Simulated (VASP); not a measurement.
# LiTlSe2 (P-4m2) in VASP: single point with HSE06

Aim: the single point of LiTlSe2 with HSE06.

Everything below comes from runs of VASP 6.6.1. Logs are shortened: lines on timing, memory, paths and dates and some standing lists are left out, and cuts for length are marked.

## 1. The cell of the first run

The structure is tetragonal, space group P-4m2 (No. 115). Conventional cell: a = 4.264 Å, b = 4.264 Å, c = 5.980 Å, α = 90.00°, β = 90.00°, γ = 90.00°. Within 3.3 Å of Li (site symmetry -4m2) lie 4 Se at 2.53 Å. Within 3.3 Å of Se (site symmetry 2mm) lie 2 Li at 2.53 Å and 2 Tl at 2.68 Å. Within 3.5 Å of Tl (site symmetry -4m2) lie 4 Se at 2.68 Å.

## 2. Single point, HSE06

POSCAR reads:

```
LiTlSe2
1.0
    4.2639248130      0.0000000000      0.0000000000
    0.0000000000      4.2639248130      0.0000000000
    0.0000000000      0.0000000000      5.9802485926
Li Se Tl
1 2 1
Direct
    0.0000000000      0.0000000000      0.0000000000
    0.0000000000      0.5000000000      0.2292133967
    0.5000000000      0.0000000000      0.7707866033
    0.5000000000      0.5000000000      0.5000000000
```

INCAR.step1 reads:

```
SYSTEM = LiTlSe2
ALGO = Normal
EDIFF = 1E-5
ENCUT = 650
GGA = PE
GGA_COMPAT = .False.
ISIF = 2
ISMEAR = 0
LASPH = .True.
LCHARG = .False.
LREAL = .False.
LWAVE = .True.
NBANDS = 22
NELM = 120
PREC = Accurate
SIGMA = 0.01
```

INCAR.step2 reads:

```
SYSTEM = LiTlSe2
ALGO = Normal
EDIFF = 1E-6
ENCUT = 650
GGA = PE
GGA_COMPAT = .False.
HFSCREEN = 0.2079
ISIF = 2
ISMEAR = 0
ISTART = 1
LASPH = .True.
LCHARG = .False.
LHFCALC = .True.
LREAL = .False.
LWAVE = .False.
NBANDS = 22
NELM = 120
PREC = Accurate
PRECFOCK = Normal
SIGMA = 0.01
```

KPOINTS reads:

```
k-points
0
Gamma
  4 4 2
  0 0 0
```

Potentials or basis: VASP PAW PBE potentials, release 64 (Li_sv, Se, Tl_d).

Launch:

```console
cat potpaw_PBE.64/Li_sv/POTCAR potpaw_PBE.64/Se/POTCAR potpaw_PBE.64/Tl_d/POTCAR > POTCAR
cp INCAR.step1 INCAR
mpirun -np 1 vasp_std > vasp.out
cp INCAR.step2 INCAR
mpirun -np 1 vasp_std > vasp.out
```

OUTCAR:

```text
SYSTEM = LiTlSe2
   EDIFF = 1E-6
   ENCUT = 650
   GGA = PE
   HFSCREEN = 0.2079
   ISIF = 2
   ISMEAR = 0
   ISTART = 1
   LASPH = .True.
   LHFCALC = .True.
   LREAL = .False.
   NELM = 120
   PREC = Accurate
   PRECFOCK = Normal

 ion  position               nearest neighbor table
   1  0.000  0.000  0.000-   2 2.53   3 2.53   2 2.53   3 2.53
   2  0.000  0.500  0.229-   1 2.53   1 2.53   4 2.68   4 2.68
   3  0.500  0.000  0.771-   1 2.53   1 2.53   4 2.68   4 2.68
   4  0.500  0.500  0.500-   2 2.68   3 2.68   3 2.68   2 2.68

  LATTYP: Found a simple tetragonal cell.
 ALAT       =     4.2639248130
 C/A-ratio  =     1.4025220554

  Lattice vectors:

 A1 = (   4.2639248130,   0.0000000000,   0.0000000000)
 A2 = (   0.0000000000,   4.2639248130,   0.0000000000)
 A3 = (   0.0000000000,   0.0000000000,   5.9802485926)

Analysis of symmetry for initial positions (statically):
=====================================================================
 Subroutine PRICEL returns:
 Original cell was already a primitive cell.

 Routine SETGRP: Setting up the symmetry group for a
 simple tetragonal supercell.

 Subroutine GETGRP returns: Found  8 space group operations
 (whereof  8 operations were pure point group operations)
 out of a pool of 16 trial point group operations.

The static configuration has the point symmetry D_2d.

Analysis of symmetry for dynamics (positions and initial velocities):
=====================================================================
 Subroutine PRICEL returns:
 Original cell was already a primitive cell.

 Routine SETGRP: Setting up the symmetry group for a
 simple tetragonal supercell.

 Subroutine GETGRP returns: Found  8 space group operations
 (whereof  8 operations were pure point group operations)
 out of a pool of 16 trial point group operations.

The dynamic configuration has the point symmetry D_2d.

 Subroutine INISYM returns: Found  8 space group operations
 (whereof  8 operations are pure point group operations),
 and found     1 'primitive' translations

----------------------------------------------------------------------------------------

                                     Primitive cell

  volume of cell :     108.7272

  direct lattice vectors                    reciprocal lattice vectors
     4.263924813  0.000000000  0.000000000     0.234525711  0.000000000  0.000000000
     0.000000000  4.263924813  0.000000000     0.000000000  0.234525711  0.000000000
     0.000000000  0.000000000  5.980248593     0.000000000  0.000000000  0.167217129

  length of vectors
     4.263924813  4.263924813  5.980248593     0.234525711  0.234525711  0.167217129

  position of ions in fractional coordinates (direct lattice)
     0.000000000  0.000000000  0.000000000
     0.000000000  0.500000000  0.229213397
     0.500000000  0.000000000  0.770786603
     0.500000000  0.500000000  0.500000000

  ion indices of the primitive-cell ions
   primitive index   ion index
                 1           1
                 2           2
                 3           3
                 4           4

----------------------------------------------------------------------------------------

 KPOINTS: k-points

Automatic generation of k-mesh.
 Grid dimensions read from file:
 generate k-points for:    4    4    2

 Generating k-lattice:

  Cartesian coordinates                     Fractional coordinates (reciprocal lattice)
     0.058631428  0.000000000  0.000000000     0.250000000  0.000000000  0.000000000
     0.000000000  0.058631428  0.000000000     0.000000000  0.250000000  0.000000000
     0.000000000  0.000000000  0.083608564     0.000000000  0.000000000  0.500000000

  Length of vectors
     0.058631428  0.058631428  0.083608564

  Shift w.r.t. Gamma in fractional coordinates (k-lattice)
     0.000000000  0.000000000  0.000000000

 Subroutine IBZKPT returns following result:
 ===========================================

 Found     12 irreducible k-points:

 Following reciprocal coordinates:
            Coordinates               Weight
  0.000000  0.000000  0.000000      1.000000
  0.250000  0.000000  0.000000      4.000000
  0.500000  0.000000  0.000000      2.000000
  0.250000  0.250000  0.000000      4.000000
  0.500000  0.250000  0.000000      4.000000
  0.500000  0.500000  0.000000      1.000000
  0.000000  0.000000  0.500000      1.000000
  0.250000  0.000000  0.500000      4.000000
  0.500000  0.000000  0.500000      2.000000
  0.250000  0.250000  0.500000      4.000000
  0.500000  0.250000  0.500000      4.000000
  0.500000  0.500000  0.500000      1.000000
   k-points           NKPTS =     12   k-points in BZ     NKDIM =     32   number of bands    NBANDS=     22
   number of dos      NEDOS =    301   number of ions     NIONS =      4
   total plane-waves  NPLWV =  64800
   dimension x,y,z NGX =    36 NGY =   36 NGZ =   50
   dimension x,y,z NGXF=    72 NGYF=   72 NGZF=  100
   ions per type =               1   2   1
   NGX,Y,Z   is equivalent  to a cutoff of  14.04, 14.04, 13.90 a.u.
   NGXF,Y,Z  is equivalent  to a cutoff of  28.07, 28.07, 27.80 a.u.
 SYSTEM =  LiTlSe2
   PREC   = accura    normal or accurate (medium, high low for compatibility)
   ISTART =      1    job   : 0-new  1-cont  2-samecut
   ICHARG =      0    charge: 1-file 2-atom 10-const
   ISPIN  =      1    spin polarized calculation?
   LNONCOLLINEAR =      F non collinear calculations
   LSORBIT =      F    spin-orbit coupling
   LASPH  =      T    aspherical Exc in radial PAW
   ENCUT  =  650.0 eV  47.77 Ry    6.91 a.u.   8.86  8.86 12.43*2*pi/ulx,y,z
   NELM   =    120;   NELMIN=  2; NELMDL=  0     # of ELM steps
   EDIFF  = 0.1E-05   stopping-criterion for ELM
   LREAL  =      F    real-space projection
   EDIFFG = 0.1E-04   stopping-criterion for IOM
   NSW    =      0    number of steps for IOM
   IBRION =     -1    ionic relax: 0-MD 1-quasi-New 2-CG
   NFREE  =      0    steps in history (QN), initial steepest desc. (CG)
   ISIF   =      2    stress and relaxation
   ISYM   =      3    0-nonsym 1-usesym 2-fastsym
   POTIM  = 0.5000    time-step for ionic-motion
   TEBEG  =    0.0;   TEEND  =   0.0 temperature during run
   PSTRESS=    0.0 pullay stress
   NELECT =      28.0000    total number of electrons
   NUPDOWN=      -1.0000    fix difference up-down
   EMIN   =  10.00;   EMAX   =-10.00  energy-range for DOS
   EFERMI =   0.00;   METHOD = LEGACY
   ISMEAR =     0;   SIGMA  =   0.01  broadening in eV -4-tet -1-fermi 0-gaus
   EFERMI_NEDOS =   21; number of points for ismear=-14 and -15
   IALGO  =     38    algorithm
   IMIX   =      1    mixing-type and parameters
     AMIX     =   0.40;   BMIX     =  1.00
     AMIX_MAG =   1.60;   BMIX_MAG =  1.00
  volume/ion in A,a.u.               =      27.18       183.43
  Fermi-wavevector in a.u.,A,eV,Ry     =   1.041553  1.968250 14.760046  1.084833
  Thomas-Fermi vector in A             =   2.176179
   LORBIT       =      0    0 simple, 1 ext, 2 COOP (PROOUT), +10 PAW based schemes
   GGA     = PE    functional components
   LHFCALC =     T    Hartree Fock is set to
   PRECFOCK=normal    Normal, Fast or Accurate (Low or Medium for compatibility)
   ENCUT4O =  -1.0   cutoff for four orbital integrals eV
   NKREDX  =     1    reduce k-point grid by
   NKREDY  =     1    reduce k-point grid by
   NKREDZ  =     1    reduce k-point grid by
   AEXX    =    0.2500 exact exchange contribution
   HFSCREEN=    0.2079 screening length (either q_TF or 0.3 A-1)
   HFSCREENC=   0.2079 screening length for correlation (either q_TF or 0.3 A-1)
   ENCUTFOCK=  -1.0 apply spherical cutoff to Coloumb kernel
   IVDW    =     0    specifies the selected vdW correction
   LEPSILON=     F    determine dielectric tensor
   LRPA    =     F    only Hartree local field effects (RPA)
 non-spin polarized calculation
 Gauss-broadening in eV      SIGMA  =   0.01
  energy-cutoff  :      650.00
  volume of cell :      108.73
 maximum number of plane-waves:      4129
 NGX is ok and might be reduce to    36

 number of electron      27.9999995 magnetization

 Free energy of the ion-electron system (eV)
  ---------------------------------------------------
  ext. energy  EPLUGINS =         0.00000000
  ---------------------------------------------------
  free energy    TOTEN  =       -16.18902271 eV

  energy without entropy =      -16.18902271  energy(sigma->0) =      -16.18902271

 E-fermi :   1.2444     XC(G=0):  -6.9948

 val. band max:        1.1248654806   @ k =   0.0000   0.0000   0.0000
 cond. band min:       2.2912609900   @ k =   0.0000   0.0000   0.0000
 fundamental gap:      1.1663955094
 Fermi energy:         1.2443544988

 k-point     1 :       0.0000    0.0000    0.0000
  band No.  band energies     occupation
      1     -46.4440      2.00000
      2     -12.3761      2.00000
      3     -12.1476      2.00000
      4     -10.9812      2.00000
      5     -10.9812      2.00000
      6     -10.8522      2.00000
[... 14 lines left out ...]
     21      11.3922      0.00000
     22      13.0487      0.00000

 k-point     2 :       0.2500    0.0000    0.0000
  band No.  band energies     occupation
      1     -46.4439      2.00000
      2     -12.3011      2.00000
      3     -12.1568      2.00000
      4     -10.9774      2.00000
      5     -10.8819      2.00000
      6     -10.7708      2.00000
[... 14 lines left out ...]
     21      11.1092      0.00000
     22      11.3636      0.00000

 k-point     3 :       0.5000    0.0000    0.0000
  band No.  band energies     occupation
      1     -46.4439      2.00000
      2     -12.2468      2.00000
      3     -12.1585      2.00000
      4     -10.9735      2.00000
      5     -10.8543      2.00000
      6     -10.7893      2.00000
[... 14 lines left out ...]
     21      10.2451      0.00000
     22      10.7466      0.00000
[... 176 lines left out ...]
 k-point    11 :       0.5000    0.2500    0.5000
  band No.  band energies     occupation
      1     -46.4438      2.00000
      2     -12.2261      2.00000
      3     -12.1642      2.00000
      4     -10.9180      2.00000
      5     -10.8140      2.00000
      6     -10.8133      2.00000
[... 14 lines left out ...]
     21      10.5188      0.00000
     22      11.4206      0.00000

 k-point    12 :       0.5000    0.5000    0.5000
  band No.  band energies     occupation
      1     -46.4437      2.00000
      2     -12.1920      2.00000
      3     -12.1920      2.00000
      4     -10.8483      2.00000
      5     -10.8369      2.00000
      6     -10.7992      2.00000
[... 14 lines left out ...]
     21       9.9000      0.00000
     22      11.4047      0.00000

------------------------ aborting loop because EDIFF is reached ----------------------------------------

  FORCE on cell =-STRESS in cart. coord.  units (eV):
  Direction    XX          YY          ZZ          XY          YZ          ZX
  --------------------------------------------------------------------------------------
  -------------------------------------------------------------------------------------
  Total       -0.2409727     -0.2409727     -0.3608364      0.0000000      0.0000000      0.0000000
  in kB       -3.5509134     -3.5509134     -5.3171947      0.0000000      0.0000000      0.0000000
  external PRESSURE =      -4.1396738 kB  Pullay stress =       0.0000000 kB

 VOLUME and BASIS-vectors are now :
 -----------------------------------------------------------------------------
  energy-cutoff  :      650.00
  volume of cell :      108.73
      direct lattice vectors                 reciprocal lattice vectors
     4.263924813  0.000000000  0.000000000     0.234525711  0.000000000  0.000000000
     0.000000000  4.263924813  0.000000000     0.000000000  0.234525711  0.000000000
     0.000000000  0.000000000  5.980248593     0.000000000  0.000000000  0.167217129

 POSITION                                       TOTAL-FORCE (eV/Angst)
 -----------------------------------------------------------------------------------
      0.00000      0.00000      0.00000        -0.000000      0.000000     -0.000000
      0.00000      2.13196      1.37075        -0.000000     -0.000000      0.123398
      2.13196      0.00000      4.60950         0.000000      0.000000     -0.123398
      2.13196      2.13196      2.99012         0.000000      0.000000     -0.000000
 -----------------------------------------------------------------------------------
    total drift:                                0.000000     -0.000001      0.000028

  FREE ENERGIE OF THE ION-ELECTRON SYSTEM (eV)
  ---------------------------------------------------
  free  energy   TOTEN  =       -16.1890227052 eV

  energy  without entropy=      -16.1890227052  energy(sigma->0) =      -16.18902271
```

Run time: 37 min. Hardware: 1 thread of Oxide Virtual Turin-like, shared host; peak memory 0.37 GiB.

What came out:

| Item | Value |
| --- | --- |
| Free energy | -16.1890 eV |
| Pressure | -0.4 GPa |
| Largest force | 0.123 eV/Å |
| Band gap on the k mesh | 1.17 eV |

Forces on the atoms (eV/Å):
```
Li   0.000  0.000  0.000
Se   0.000  0.000  0.123
Se   0.000  0.000 -0.123
Tl   0.000  0.000  0.000
```

Levels at points of the mesh, in eV from the valence-band top:
```csv
k point,band 12,band 13,band 14,band 15,band 16,band 17
"(0.00, 0.00, 0.00)",-0.17,0.00,0.00,1.17,4.10,6.09
"(0.50, 0.00, 0.00)",-1.79,-0.93,-0.58,3.07,6.36,6.50
"(0.50, 0.50, 0.00)",-1.78,-1.78,-1.24,2.43,4.08,4.08
"(0.00, 0.00, 0.50)",-1.23,-0.79,-0.79,2.89,4.21,5.93
"(0.50, 0.00, 0.50)",-0.85,-0.57,-0.57,1.53,5.82,6.64
"(0.50, 0.50, 0.50)",-2.11,-1.95,-1.68,4.06,6.16,6.16
```

Caveat: the k points lie up to 0.53 Å⁻¹ apart; the PAW data sets were made with another functional, which shifts forces and pressure a little; spin-orbit coupling is left out, which moves the levels of the heavy elements.
